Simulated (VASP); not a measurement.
# CdS (F-43m) in VASP: single point with PBE+D3(BJ)

Aim: the single point of CdS with PBE+D3(BJ).

Everything below comes from runs of VASP 6.6.1. Logs are shortened: lines on timing, memory, paths and dates and some standing lists are left out, and cuts for length are marked.

### 1 The cell of the first run

Symmetry: F-43m, No. 216, cubic system. Conventional cell: a = 5.833 Å, b = 5.833 Å, c = 5.833 Å, α = 90.00°, β = 90.00°, γ = 90.00°. Cd (site symmetry -43m) has 4 S at 2.53 Å within 3.3 Å. Within 3.3 Å of S (site symmetry -43m) lie 4 Cd at 2.53 Å.

### 2 Single point, PBE+D3(BJ)

File POSCAR:

```
CdS
1.0
    0.0000000000      2.9165000000      2.9165000000
    2.9165000000      0.0000000000      2.9165000000
    2.9165000000      2.9165000000      0.0000000000
Cd S
1 1
Direct
    0.0000000000      0.0000000000      0.0000000000
    0.2500000000      0.2500000000      0.2500000000
```

File INCAR.step1:

```
ALGO = Normal
EDIFF = 1E-6
ENCUT = 400
GGA = PE
GGA_COMPAT = False
ISIF = 2
ISMEAR = 0
IVDW = 12
LASPH = True
LCHARG = True
LORBIT = 11
LREAL = False
LWAVE = False
NBANDS = 16
NEDOS = 2001
NELM = 120
PREC = Accurate
SIGMA = 0.01
```

File KPOINTS.step1:

```
k-points
0
Gamma
  8 8 8
```

File INCAR.step2:

```
ALGO = Normal
EDIFF = 1E-6
ENCUT = 400
GGA = PE
GGA_COMPAT = False
ICHARG = 11
ISIF = 2
ISMEAR = -5
IVDW = 12
LASPH = True
LCHARG = False
LORBIT = 11
LREAL = False
LWAVE = False
NBANDS = 16
NEDOS = 1001
NELM = 120
PREC = Accurate
SIGMA = 0.01
```

File KPOINTS.step2:

```
k-points
0
Gamma
  12 12 12
```

Potentials or basis: VASP PAW PBE potentials, release 64 (Cd, S).

Launch:

```bash
> cat potpaw_PBE.64/Cd/POTCAR potpaw_PBE.64/S/POTCAR > POTCAR
> cp INCAR.step1 INCAR
> cp KPOINTS.step1 KPOINTS
> mpirun -np 1 vasp_std > vasp.out
> cp INCAR.step2 INCAR
> cp KPOINTS.step2 KPOINTS
> mpirun -np 1 vasp_std > vasp.out
```

OUTCAR:

```text
EDIFF = 1E-6
   ENCUT = 400
   GGA = PE
   ICHARG = 11
   ISIF = 2
   ISMEAR = -5
   IVDW = 12
   LASPH = True
   LORBIT = 11
   LREAL = False
   NELM = 120
   PREC = Accurate
 IVDW          = 12

 ion  position               nearest neighbor table
   1  0.000  0.000  0.000-   2 2.53   2 2.53   2 2.53   2 2.53
   2  0.250  0.250  0.250-   1 2.53   1 2.53   1 2.53   1 2.53

  LATTYP: Found a face centered cubic cell.
 ALAT       =     5.8330000000

  Lattice vectors:

 A1 = (   0.0000000000,   2.9165000000,   2.9165000000)
 A2 = (   2.9165000000,   0.0000000000,   2.9165000000)
 A3 = (   2.9165000000,   2.9165000000,   0.0000000000)

Analysis of symmetry for initial positions (statically):
=====================================================================
 Subroutine PRICEL returns:
 Original cell was already a primitive cell.

 Routine SETGRP: Setting up the symmetry group for a
 face centered cubic supercell.

 Subroutine GETGRP returns: Found 24 space group operations
 (whereof 24 operations were pure point group operations)
 out of a pool of 48 trial point group operations.

The static configuration has the point symmetry T_d .

Analysis of symmetry for dynamics (positions and initial velocities):
=====================================================================
 Subroutine PRICEL returns:
 Original cell was already a primitive cell.

 Routine SETGRP: Setting up the symmetry group for a
 face centered cubic supercell.

 Subroutine GETGRP returns: Found 24 space group operations
 (whereof 24 operations were pure point group operations)
 out of a pool of 48 trial point group operations.

The dynamic configuration has the point symmetry T_d .

 Subroutine INISYM returns: Found 24 space group operations
 (whereof 24 operations are pure point group operations),
 and found     1 'primitive' translations

----------------------------------------------------------------------------------------

                                     Primitive cell

  volume of cell :      49.6153

  direct lattice vectors                    reciprocal lattice vectors
     0.000000000  2.916500000  2.916500000    -0.171438368  0.171438368  0.171438368
     2.916500000  0.000000000  2.916500000     0.171438368 -0.171438368  0.171438368
     2.916500000  2.916500000  0.000000000     0.171438368  0.171438368 -0.171438368

  length of vectors
     4.124553855  4.124553855  4.124553855     0.296939964  0.296939964  0.296939964

  position of ions in fractional coordinates (direct lattice)
     0.000000000  0.000000000  0.000000000
     0.250000000  0.250000000  0.250000000

  ion indices of the primitive-cell ions
   primitive index   ion index
                 1           1
                 2           2

----------------------------------------------------------------------------------------

 KPOINTS: k-points

Automatic generation of k-mesh.
 Grid dimensions read from file:
 generate k-points for:   12   12   12

 Generating k-lattice:

  Cartesian coordinates                     Fractional coordinates (reciprocal lattice)
    -0.014286531  0.014286531  0.014286531     0.083333333  0.000000000  0.000000000
     0.014286531 -0.014286531  0.014286531     0.000000000  0.083333333  0.000000000
     0.014286531  0.014286531 -0.014286531     0.000000000  0.000000000  0.083333333

  Length of vectors
     0.024744997  0.024744997  0.024744997

  Shift w.r.t. Gamma in fractional coordinates (k-lattice)
     0.000000000  0.000000000  0.000000000

 TETIRR: Found    247 inequivalent tetrahedra from    10368

 Subroutine IBZKPT returns following result:
 ===========================================

 Found     72 irreducible k-points:

 Following reciprocal coordinates:
            Coordinates               Weight
  0.000000  0.000000  0.000000      1.000000
  0.083333  0.000000  0.000000      8.000000
  0.166667  0.000000  0.000000      8.000000
  0.250000  0.000000  0.000000      8.000000
  0.333333  0.000000  0.000000      8.000000
  0.416667  0.000000  0.000000      8.000000
[... 16 lines left out ...]
  0.500000  0.166667  0.000000     24.000000
 -0.416667  0.166667  0.000000     24.000000
 [... further k-points ...]
   k-points           NKPTS =     72   k-points in BZ     NKDIM =     72   number of bands    NBANDS=     16
   number of dos      NEDOS =   1001   number of ions     NIONS =      2
   total plane-waves  NPLWV =  21952
   dimension x,y,z NGX =    28 NGY =   28 NGZ =   28
   dimension x,y,z NGXF=    56 NGYF=   56 NGZF=   56
   ions per type =               1   1
   NGX,Y,Z   is equivalent  to a cutoff of  11.29, 11.29, 11.29 a.u.
   NGXF,Y,Z  is equivalent  to a cutoff of  22.57, 22.57, 22.57 a.u.
 SYSTEM =  unknown system
   PREC   = accura    normal or accurate (medium, high low for compatibility)
   ISTART =      0    job   : 0-new  1-cont  2-samecut
   ICHARG =     11    charge: 1-file 2-atom 10-const
   ISPIN  =      1    spin polarized calculation?
   LNONCOLLINEAR =      F non collinear calculations
   LSORBIT =      F    spin-orbit coupling
   LASPH  =      T    aspherical Exc in radial PAW
   ENCUT  =  400.0 eV  29.40 Ry    5.42 a.u.   6.73  6.73  6.73*2*pi/ulx,y,z
   NELM   =    120;   NELMIN=  2; NELMDL=  0     # of ELM steps
   EDIFF  = 0.1E-05   stopping-criterion for ELM
   LREAL  =      F    real-space projection
   EDIFFG = 0.1E-04   stopping-criterion for IOM
   NSW    =      0    number of steps for IOM
   IBRION =     -1    ionic relax: 0-MD 1-quasi-New 2-CG
   NFREE  =      0    steps in history (QN), initial steepest desc. (CG)
   ISIF   =      2    stress and relaxation
   ISYM   =      2    0-nonsym 1-usesym 2-fastsym
   POTIM  = 0.5000    time-step for ionic-motion
   TEBEG  =    0.0;   TEEND  =   0.0 temperature during run
   PSTRESS=    0.0 pullay stress
   NELECT =      18.0000    total number of electrons
   NUPDOWN=      -1.0000    fix difference up-down
   EMIN   =  10.00;   EMAX   =-10.00  energy-range for DOS
   EFERMI =   0.00;   METHOD = LEGACY
   ISMEAR =    -5;   SIGMA  =   0.01  broadening in eV -4-tet -1-fermi 0-gaus
   EFERMI_NEDOS =   21; number of points for ismear=-14 and -15
   IALGO  =     38    algorithm
   IMIX   =      4    mixing-type and parameters
     AMIX     =   0.40;   BMIX     =  1.00
     AMIX_MAG =   1.60;   BMIX_MAG =  1.00
  volume/ion in A,a.u.               =      24.81       167.41
  Fermi-wavevector in a.u.,A,eV,Ry     =   1.167599  2.206442 18.548649  1.363287
  Thomas-Fermi vector in A             =   2.304097
   LORBIT       =     11    0 simple, 1 ext, 2 COOP (PROOUT), +10 PAW based schemes
   GGA     = PE    functional components
   LHFCALC =     F    Hartree Fock is set to
   AEXX    =    0.0000 exact exchange contribution
   IVDW    =    12    specifies the selected vdW correction
   LEPSILON=     F    determine dielectric tensor
   LRPA    =     F    only Hartree local field effects (RPA)
 non-spin polarized calculation
 Fermi weights with tetrahedron method with Bloechl corrections
  energy-cutoff  :      400.00
  volume of cell :       49.62
 maximum number of plane-waves:       934

 number of electron      17.9999989 magnetization

 Free energy of the ion-electron system (eV)
  ---------------------------------------------------
  ext. energy  EPLUGINS =         0.00000000
  ---------------------------------------------------
  free energy    TOTEN  =        -6.11929184 eV

  energy without entropy =       -6.11929184  energy(sigma->0) =       -6.11929184

 E-fermi :   1.3358     XC(G=0):  -9.1499

 val. band max:        1.3149903728   @ k =   0.0000   0.0000   0.0000
 cond. band min:       2.4630986081   @ k =   0.0000   0.0000   0.0000
 fundamental gap:      1.1481082352
 Fermi energy:         1.3357957817

 k-point     1 :       0.0000    0.0000    0.0000
  band No.  band energies     occupation
      1     -11.0556      2.00000
      2      -6.4124      2.00000
      3      -6.4124      2.00000
      4      -6.4124      2.00000
      5      -5.9290      2.00000
      6      -5.9290      2.00000
[... 8 lines left out ...]
     15      12.7964      0.00000
     16      12.7964      0.00000

 k-point     2 :       0.0833    0.0000    0.0000
  band No.  band energies     occupation
      1     -11.0272      2.00000
      2      -6.4021      2.00000
      3      -6.4021      2.00000
      4      -6.3893      2.00000
      5      -5.9303      2.00000
      6      -5.9303      2.00000
[... 8 lines left out ...]
     15      12.4465      0.00000
     16      13.1388      0.00000

 k-point     3 :       0.1667    0.0000    0.0000
  band No.  band energies     occupation
      1     -10.9494      2.00000
      2      -6.3746      2.00000
      3      -6.3746      2.00000
      4      -6.3127      2.00000
      5      -5.9303      2.00000
      6      -5.9303      2.00000
[... 8 lines left out ...]
     15      12.0106      0.00000
     16      13.1630      0.00000

 k-point     4 :       0.2500    0.0000    0.0000
  band No.  band energies     occupation
      1     -10.8427      2.00000
      2      -6.3409      2.00000
      3      -6.3409      2.00000
      4      -6.1655      2.00000
      5      -5.9252      2.00000
      6      -5.9252      2.00000
[... 8 lines left out ...]
     15      11.9627      0.00000
     16      12.6508      0.00000

 k-point     5 :       0.3333    0.0000    0.0000
  band No.  band energies     occupation
      1     -10.7360      2.00000
      2      -6.3125      2.00000
      3      -6.3125      2.00000
      4      -5.9416      2.00000
      5      -5.9127      2.00000
      6      -5.9127      2.00000
[... 8 lines left out ...]
     15      12.4298      0.00000
     16      12.4298      0.00000

 k-point     6 :       0.4167    0.0000    0.0000
  band No.  band energies     occupation
      1     -10.6582      2.00000
      2      -6.2963      2.00000
      3      -6.2963      2.00000
      4      -5.8980      2.00000
      5      -5.8980      2.00000
      6      -5.6846      2.00000
[... 8 lines left out ...]
     15      13.2619      0.00000
     16      13.2619      0.00000
[... 267 lines left out ...]
 k-point    21 :       0.3333    0.1667    0.0000
  band No.  band energies     occupation
      1     -10.7378      2.00000
      2      -6.2955      2.00000
      3      -6.2618      2.00000
      4      -6.1037      2.00000
      5      -5.9067      2.00000
      6      -5.8879      2.00000
[... 8 lines left out ...]
     15      13.1852      0.00000
     16      14.3158      0.00000

 k-point    22 :       0.4167    0.1667    0.0000
  band No.  band energies     occupation
      1     -10.6515      2.00000
      2      -6.2777      2.00000
      3      -6.2398      2.00000
      4      -6.0092      2.00000
      5      -5.8815      2.00000
      6      -5.7408      2.00000
[... 8 lines left out ...]
     15      13.7298      0.00000
     16      14.1223      0.00000

 k-point    23 :       0.5000    0.1667    0.0000
  band No.  band energies     occupation
      1     -10.5982      2.00000
      2      -6.2688      2.00000
      3      -6.2330      2.00000
      4      -5.9609      2.00000
      5      -5.8856      2.00000
      6      -5.5353      2.00000
[... 8 lines left out ...]
     15      13.9198      0.00000
     16      14.2102      0.00000

 k-point    24 :      -0.4167    0.1667    0.0000
  band No.  band energies     occupation
      1     -10.5914      2.00000
      2      -6.2662      2.00000
      3      -6.2394      2.00000
      4      -5.9334      2.00000
      5      -5.9032      2.00000
      6      -5.4919      2.00000
[... 8 lines left out ...]
     15      13.0393      0.00000
     16      14.0485      0.00000

 [... further k-points ...]

------------------------ aborting loop because EDIFF is reached ----------------------------------------

 Edisp (eV)   -0.61331

 E8    (eV) :    -0.2499

  FORCE on cell =-STRESS in cart. coord.  units (eV):
  Direction    XX          YY          ZZ          XY          YZ          ZX
  --------------------------------------------------------------------------------------
  -------------------------------------------------------------------------------------
  Total       0.17083     0.17083     0.17083     0.00000     0.00000     0.00000
  in kB       5.51652     5.51652     5.51652     0.00000     0.00000     0.00000
  external pressure =        5.52 kB  Pullay stress =        0.00 kB

 VOLUME and BASIS-vectors are now :
 -----------------------------------------------------------------------------
  energy-cutoff  :      400.00
  volume of cell :       49.62
      direct lattice vectors                 reciprocal lattice vectors
     0.000000000  2.916500000  2.916500000    -0.171438368  0.171438368  0.171438368
     2.916500000  0.000000000  2.916500000     0.171438368 -0.171438368  0.171438368
     2.916500000  2.916500000  0.000000000     0.171438368  0.171438368 -0.171438368

 POSITION                                       TOTAL-FORCE (eV/Angst)
 -----------------------------------------------------------------------------------
      0.00000      0.00000      0.00000        -0.000000     -0.000000     -0.000000
      1.45825      1.45825      1.45825         0.000000      0.000000      0.000000
 -----------------------------------------------------------------------------------
    total drift:                                0.000000      0.000000     -0.000000

  FREE ENERGIE OF THE ION-ELECTRON SYSTEM (eV)
  ---------------------------------------------------
  free  energy   TOTEN  =        -6.7325972373 eV

  energy  without entropy=       -6.7325972373  energy(sigma->0) =       -6.73259724

 total charge

# of ion       s       p       d       tot
------------------------------------------
    1        0.427   0.328   9.561  10.315
    2        1.323   2.402   0.000   3.726
--------------------------------------------------
tot          1.751   2.730   9.561  14.041
```

It took 73 s on 1 thread of Intel Xeon 8259CL, shared host; peak memory 0.18 GiB.

Results:

| Item | Value |
| --- | --- |
| Valence electrons inside the program's atomic spheres | Cd 10.31; S 3.73 |
| Dispersion energy per atom | -0.307 eV |

Levels at points of the mesh, in eV from the valence-band top:
```tsv
k point	band 5	band 6	band 7	band 8	band 9	band 10	band 11	band 12	band 13	band 14
(0.00, 0.00, 0.00)	-7.24	-7.24	0.00	0.00	0.00	1.15	6.55	6.55	6.55	11.44
(0.50, 0.00, 0.00)	-7.21	-6.87	-4.40	-0.75	-0.75	3.01	7.01	7.01	7.48	11.09
(0.50, 0.50, 0.00)	-7.16	-6.80	-3.95	-1.88	-1.88	3.55	4.35	9.23	10.78	10.78
```

Caveat: three body term missing.
